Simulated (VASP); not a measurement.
Runs of VASP 6.6.1 on Ca2Sc. The structure is that of space group P6/mmm (No. 191), or close to it. The cells are those of the table. The cell was generated, and may not be a known phase.

```tsv
task	cell	k mesh	cutoff (eV)	gap on the mesh (eV)	pressure (GPa)	relaxed volume (Å³/atom)
relaxation of cell and atoms	relaxed from a = 5.905, b = 5.905, c = 3.371 Å, angles 90.0, 90.0, 120.0°, 3 atoms	9 × 9 × 14	600	none	0.0	34.39
single point	a = 5.897, b = 5.897, c = 3.423 Å, angles 90.0, 90.0, 120.0°, 3 atoms	9 × 9 × 14	520	none	0.0	-
single point	a = 3.867, b = 3.867, c = 4.482 Å, angles 90.0, 90.0, 120.0°, 3 atoms	6 × 6 × 4	520	none	(a)	-
relaxation of cell and atoms	relaxed from a = 3.867, b = 3.867, c = 4.482 Å, angles 90.0, 90.0, 120.0°, 3 atoms	6 × 6 × 4	500	none	0.0	33.73
single point	a = 5.905, b = 5.905, c = 3.371 Å, angles 90.0, 90.0, 120.0°, 3 atoms	3 × 3 × 6	500	none	0.3	-
```

Alike in all rows: level PBE; potentials or basis VASP PAW PBE potentials, release 64 (Ca_sv, Sc_sv); no spin polarisation; smearing gaussian 0.1 eV.

Task: Estimate the missing entries.

Result: (a) 32.7.

Caveats: some runs use coarse meshes; the stress differs along the axes, from 16 to 41 GPa (at least some runs); the volume moved by over 15 % at a fixed basis, so the end points are rough (at least some runs).

A gap of «none» marks levels without a gap at the run's occupations.

Wall-clock times with 3 atoms in the input: PBE single point (3 runs), 18 s to 2.6 min each; PBE cell relaxation (2 runs), 6.1 to 8.3 min each. They ran on one MPI rank of various Intel Xeon processors. Launch command: `mpirun -np 1 vasp_std > vasp.out`. The times give a sense of scale, and aren't a controlled comparison. The hosts were shared with other jobs.
